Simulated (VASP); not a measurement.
# AlGaAs2 (P-4m2) in VASP: settings compared

The runs below take AlGaAs2 through single point, with r2SCAN, PBE.

Program: VASP 6.6.1. These are calculated values, not measurements. Logs are shortened: lines on timing, memory, paths and dates and some standing lists are left out, and cuts for length are marked.

### 1 The cell of the first run

Symmetry: P-4m2, No. 115, tetragonal system. The conventional cell has a = 3.908 Å, b = 3.908 Å, c = 5.511 Å, α = 90.00°, β = 90.00°, γ = 90.00°. Al (site symmetry -4m2) has 4 As at 2.39 Å within 3.2 Å. Within 3.2 Å of As (site symmetry 2mm) lie 2 Al at 2.39 Å and 2 Ga at 2.39 Å. Ga (site symmetry -4m2) has 4 As at 2.39 Å within 3.2 Å.

### 2 Single point, r2SCAN (strain -2.7%)

File POSCAR:

```
AlGaAs2
1.0
    3.9082974667      0.0000000000      0.0000000000
    0.0000000000      3.9082974667      0.0000000000
    0.0000000000      0.0000000000      5.5111198924
Al As Ga
1 2 1
Direct
    0.0000000000      0.0000000000      0.0000000000
    0.0000000000      0.5000000000      0.2495261403
    0.5000000000      0.0000000000      0.7504738597
    0.5000000000      0.5000000000      0.5000000000
```

File INCAR.step1:

```
PREC     = Accurate       # precision mode
ENCUT    = 550            # plane-wave cutoff, eV
ISMEAR   = 0              # smearing method
SIGMA    = 0.01           # smearing width, eV
LREAL    = F              # projectors in reciprocal space
LASPH    = T              # aspherical terms in the spheres
NELM     = 120            # most SCF steps
NBANDS   = 21             # bands
GGA      = PE             # functional
ALGO     = Normal         # electronic algorithm
EDIFF    = 1E-5           # SCF threshold, eV
LWAVE    = T              # write WAVECAR
LCHARG   = F              # write CHGCAR
GGA_COMPAT= F
```

File INCAR.step2:

```
PREC     = Accurate       # precision mode
ENCUT    = 550            # plane-wave cutoff, eV
EDIFF    = 1E-6           # SCF threshold, eV
ISMEAR   = 0              # smearing method
SIGMA    = 0.01           # smearing width, eV
LREAL    = F              # projectors in reciprocal space
LASPH    = T              # aspherical terms in the spheres
NELM     = 120            # most SCF steps
ALGO     = Normal         # electronic algorithm
ISIF     = 2              # what is computed and relaxed
LWAVE    = F              # write WAVECAR
LCHARG   = F              # write CHGCAR
METAGGA  = R2SCAN         # meta-GGA
LMIXTAU  = T            
NBANDS   = 21             # bands
ISTART   = 1            
GGA_COMPAT= F
```

File KPOINTS:

```
regular mesh
0
Gamma
  6 6 4
```

Potentials or basis: VASP PAW PBE potentials, release 64 (Al, As, Ga_d).

On the command line:

```
$ cat potpaw_PBE.64/Al/POTCAR potpaw_PBE.64/As/POTCAR potpaw_PBE.64/Ga_d/POTCAR > POTCAR
$ cp INCAR.step1 INCAR
$ mpirun -np 1 vasp_std > vasp.out
$ cp INCAR.step2 INCAR
$ mpirun -np 1 vasp_std > vasp.out
```

OUTCAR:

```text
PREC = Accurate
   ENCUT = 550
   EDIFF = 1E-6
   ISMEAR = 0
   LREAL = F
   LASPH = T
   NELM = 120
   ISIF = 2
   METAGGA = R2SCAN
   ISTART = 1

 ion  position               nearest neighbor table
   1  0.000  0.000  0.000-   2 2.39   3 2.39   2 2.39   3 2.39
   2  0.000  0.500  0.250-   1 2.39   1 2.39   4 2.39   4 2.39
   3  0.500  0.000  0.750-   1 2.39   1 2.39   4 2.39   4 2.39
   4  0.500  0.500  0.500-   2 2.39   3 2.39   3 2.39   2 2.39

  LATTYP: Found a simple tetragonal cell.
 ALAT       =     3.9082974667
 C/A-ratio  =     1.4101075825

  Lattice vectors:

 A1 = (   3.9082974667,   0.0000000000,   0.0000000000)
 A2 = (   0.0000000000,   3.9082974667,   0.0000000000)
 A3 = (   0.0000000000,   0.0000000000,   5.5111198924)

Analysis of symmetry for initial positions (statically):
=====================================================================
 Subroutine PRICEL returns:
 Original cell was already a primitive cell.

 Routine SETGRP: Setting up the symmetry group for a
 simple tetragonal supercell.

 Subroutine GETGRP returns: Found  8 space group operations
 (whereof  8 operations were pure point group operations)
 out of a pool of 16 trial point group operations.

The static configuration has the point symmetry D_2d.

Analysis of symmetry for dynamics (positions and initial velocities):
=====================================================================
 Subroutine PRICEL returns:
 Original cell was already a primitive cell.

 Routine SETGRP: Setting up the symmetry group for a
 simple tetragonal supercell.

 Subroutine GETGRP returns: Found  8 space group operations
 (whereof  8 operations were pure point group operations)
 out of a pool of 16 trial point group operations.

The dynamic configuration has the point symmetry D_2d.

 Subroutine INISYM returns: Found  8 space group operations
 (whereof  8 operations are pure point group operations),
 and found     1 'primitive' translations

----------------------------------------------------------------------------------------

                                     Primitive cell

  volume of cell :      84.1812

  direct lattice vectors                    reciprocal lattice vectors
[... 87 lines left out ...]
   LSORBIT =      F    spin-orbit coupling
   LASPH  =      T    aspherical Exc in radial PAW
   ENCUT  =  550.0 eV  40.42 Ry    6.36 a.u.   7.47  7.47 10.54*2*pi/ulx,y,z
   NELM   =    120;   NELMIN=  2; NELMDL=  0     # of ELM steps
   EDIFF  = 0.1E-05   stopping-criterion for ELM
   LREAL  =      F    real-space projection
   EDIFFG = 0.1E-04   stopping-criterion for IOM
   NSW    =      0    number of steps for IOM
   IBRION =     -1    ionic relax: 0-MD 1-quasi-New 2-CG
   NFREE  =      0    steps in history (QN), initial steepest desc. (CG)
   ISIF   =      2    stress and relaxation
   ISYM   =      2    0-nonsym 1-usesym 2-fastsym
   POTIM  = 0.5000    time-step for ionic-motion
   TEBEG  =    0.0;   TEEND  =   0.0 temperature during run
   PSTRESS=    0.0 pullay stress
   NELECT =      26.0000    total number of electrons
   NUPDOWN=      -1.0000    fix difference up-down
   EMIN   =  10.00;   EMAX   =-10.00  energy-range for DOS
   EFERMI =   0.00;   METHOD = LEGACY
   ISMEAR =     0;   SIGMA  =   0.01  broadening in eV -4-tet -1-fermi 0-gaus
   EFERMI_NEDOS =   21; number of points for ismear=-14 and -15
   IALGO  =     38    algorithm
   IMIX   =      4    mixing-type and parameters
     AMIX     =   0.40;   BMIX     =  1.00
     AMIX_MAG =   1.60;   BMIX_MAG =  1.00
  volume/ion in A,a.u.               =      21.05       142.02
  Fermi-wavevector in a.u.,A,eV,Ry     =   1.106609  2.091188 16.661474  1.224584
  Thomas-Fermi vector in A             =   2.243112
   LORBIT       =      0    0 simple, 1 ext, 2 COOP (PROOUT), +10 PAW based schemes
   METAGGA = R2SCAN    functional components
   LHFCALC =     F    Hartree Fock is set to
   AEXX    =    0.0000 exact exchange contribution
   IVDW    =     0    specifies the selected vdW correction
   LEPSILON=     F    determine dielectric tensor
   LRPA    =     F    only Hartree local field effects (RPA)
 non-spin polarized calculation
 Gauss-broadening in eV      SIGMA  =   0.01
  energy-cutoff  :      550.00
  volume of cell :       84.18
 maximum number of plane-waves:      2489
 NGX is ok and might be reduce to    30
   NGX = 15   NGY = 15   NGZ = 21

 number of electron      25.9999986 magnetization

 Free energy of the ion-electron system (eV)
  ---------------------------------------------------
  ext. energy  EPLUGINS =         0.00000000
  ---------------------------------------------------
  free energy    TOTEN  =       -49.57639408 eV

  energy without entropy =      -49.57639408  energy(sigma->0) =      -49.57639408

 E-fermi :   4.4061     XC(G=0): -10.1743

 val. band max:        4.3412384739   @ k =   0.0000   0.0000   0.0000
 cond. band min:       5.9906041915   @ k =   0.5000   0.5000   0.0000
 fundamental gap:      1.6493657176
 Fermi energy:         4.4061478118

 k-point     1 :       0.0000    0.0000    0.0000
  band No.  band energies     occupation
      1     -10.8689      2.00000
      2     -10.7620      2.00000
      3     -10.7620      2.00000
      4     -10.7045      2.00000
      5     -10.6740      2.00000
      6      -8.9243      2.00000
[... 565 lines left out ...]
     20      12.7533      0.00000
     21      12.8864      0.00000

 [... further k-points ...]

------------------------ aborting loop because EDIFF is reached ----------------------------------------

  FORCE on cell =-STRESS in cart. coord.  units (eV):
  Direction    XX          YY          ZZ          XY          YZ          ZX
  --------------------------------------------------------------------------------------
  -------------------------------------------------------------------------------------
  Total        3.8291695      3.8291695      3.8070766      0.0000000      0.0000000      0.0000000
  in kB       72.8786123     72.8786123     72.4581283      0.0000000      0.0000000      0.0000000
  external PRESSURE =      72.7384510 kB  Pullay stress =       0.0000000 kB

 VOLUME and BASIS-vectors are now :
 -----------------------------------------------------------------------------
  energy-cutoff  :      550.00
  volume of cell :       84.18
      direct lattice vectors                 reciprocal lattice vectors
     3.908297467  0.000000000  0.000000000     0.255865888  0.000000000  0.000000000
     0.000000000  3.908297467  0.000000000     0.000000000  0.255865888  0.000000000
     0.000000000  0.000000000  5.511119892     0.000000000  0.000000000  0.181451324

 POSITION                                       TOTAL-FORCE (eV/Angst)
 -----------------------------------------------------------------------------------
      0.00000      0.00000      0.00000         0.000000      0.000000      0.000000
      0.00000      1.95415      1.37517        -0.000000      0.000000     -0.022260
      1.95415      0.00000      4.13595         0.000000      0.000000      0.022260
      1.95415      1.95415      2.75556         0.000000     -0.000000      0.000000
 -----------------------------------------------------------------------------------
    total drift:                                0.000000      0.000000      0.000000

  FREE ENERGIE OF THE ION-ELECTRON SYSTEM (eV)
  ---------------------------------------------------
  free  energy   TOTEN  =       -49.5763940771 eV

  energy  without entropy=      -49.5763940771  energy(sigma->0) =      -49.57639408
```

OSZICAR.step1:

```text
N       E                     dE             d eps       ncg     rms          rms(c)
DAV:   1     0.161130283464E+03    0.16113E+03   -0.11657E+04  1305   0.146E+03
DAV:   2    -0.256543419355E-01   -0.16116E+03   -0.15319E+03  1407   0.375E+02
DAV:   3    -0.172651239147E+02   -0.17239E+02   -0.16952E+02  1512   0.912E+01
DAV:   4    -0.177741732405E+02   -0.50905E+00   -0.50823E+00  1549   0.168E+01
DAV:   5    -0.177863730091E+02   -0.12200E-01   -0.12198E-01  1572   0.240E+00    0.469E+00
DAV:   6    -0.174130463337E+02    0.37333E+00   -0.51834E-01  1983   0.104E+01    0.286E+00
DAV:   7    -0.173483962089E+02    0.64650E-01   -0.29523E-01  1547   0.289E+00    0.794E-01
DAV:   8    -0.173495998636E+02   -0.12037E-02   -0.25892E-02  1513   0.178E+00    0.250E-01
DAV:   9    -0.173506047538E+02   -0.10049E-02   -0.29105E-03  1449   0.490E-01    0.829E-02
DAV:  10    -0.173506713628E+02   -0.66609E-04   -0.20984E-04  1890   0.137E-01    0.407E-02
DAV:  11    -0.173507755342E+02   -0.10417E-03   -0.11984E-04  1390   0.677E-02    0.843E-03
DAV:  12    -0.173507800257E+02   -0.44915E-05   -0.70463E-06  1303   0.164E-02
   1 F= -.17350780E+02 E0= -.17350780E+02  d E =-.547041E-52
```

It took 2.9 min on 1 thread of Intel Xeon 8481C, shared host; peak memory 0.23 GiB.

What came out:

| Item | Value |
| --- | --- |
| Free energy | -49.5764 eV |
| Pressure | 7.3 GPa |
| Largest force | 0.022 eV/Å |
| Band gap on the k mesh | 1.65 eV (least direct gap 1.72 eV) |

Forces in eV/Å, atoms in the order of the input:
```
Al   0.000  0.000  0.000
As   0.000  0.000 -0.022
As   0.000  0.000  0.022
Ga   0.000  0.000  0.000
```

Caveat: the cell differs from its parent crystal (strain -2.7%); the cell stands under pressure; the PAW data sets were made with another functional, which shifts forces and pressure a little.

### 3 Single point, PBE (epitaxial xy strain +3.0%)

File INCAR:

```
SYSTEM = AlGaAs2
PREC = Accurate
ENCUT = 500
EDIFF = 1E-6
ISMEAR = -1
SIGMA = 0.02
LREAL = .False.
LASPH = .True.
NELM = 120
ALGO = Normal
ISIF = 2
LWAVE = .False.
LCHARG = .False.
GGA = PE
NBANDS = 21
GGA_COMPAT = .False.
```

File KPOINTS:

```
Automatic mesh
0
Gamma
  6 6 4
  0 0 0
```

File POSCAR:

```
AlGaAs2
1.0
    4.1379847317      0.0000000000      0.0000000000
    0.0000000000      4.1379847317      0.0000000000
    0.0000000000      0.0000000000      5.5010029209
Al As Ga
1 2 1
Direct
    0.0000000000      0.0000000000      0.0000000000
    0.0000000000      0.5000000000      0.2484194107
    0.5000000000      0.0000000000      0.7515805893
    0.5000000000      0.5000000000      0.5000000000
```

Potentials or basis: VASP PAW PBE potentials, release 64 (Al, As, Ga_d).

On the command line:

```
$ cat potpaw_PBE.64/Al/POTCAR potpaw_PBE.64/As/POTCAR potpaw_PBE.64/Ga_d/POTCAR > POTCAR
$ mpirun -np 1 vasp_std > vasp.out
```

Wall time 50 s (1 thread of Intel Xeon 8481C, shared host); peak memory 0.22 GiB.

Results (log left out):

```yaml
Free_energy: -17.6034 eV
Pressure: 0.2 GPa
Largest_force: 0.054 eV/Å
Band_gap_on_the_k_mesh: 0.68 eV
```

Forces in eV/Å, atoms in the order of the input:
```
Al   0.000  0.000  0.000
As   0.000  0.000 -0.054
As   0.000  0.000  0.054
Ga   0.000  0.000  0.000
```

Stress tensor (GPa, compression positive):
```
-0.74  0.00  0.00
 0.00 -0.74  0.00
 0.00  0.00  2.17
```

Levels at points of the mesh, in eV from the valence-band top:
```tsv
k point	band 11	band 12	band 13	band 14	band 15	band 16
(0.00, 0.00, 0.00)	-0.23	-0.23	0.00	0.68	1.26	1.66
(0.50, 0.00, 0.00)	-2.90	-1.43	-1.35	2.45	2.69	5.47
(0.50, 0.50, 0.00)	-2.31	-2.30	-2.27	1.50	1.50	1.57
(0.00, 0.00, 0.50)	-1.85	-1.67	-1.67	1.61	2.08	3.36
(0.50, 0.00, 0.50)	-1.23	-0.91	-0.78	0.81	1.70	4.16
(0.50, 0.50, 0.50)	-3.25	-3.06	-3.06	4.73	4.73	4.89
```

Caveat: the cell differs from its parent crystal (epitaxial xy strain +3.0%); semilocal functionals underestimate gaps, and a narrow one can read as zero. A k mesh can miss the band edges.
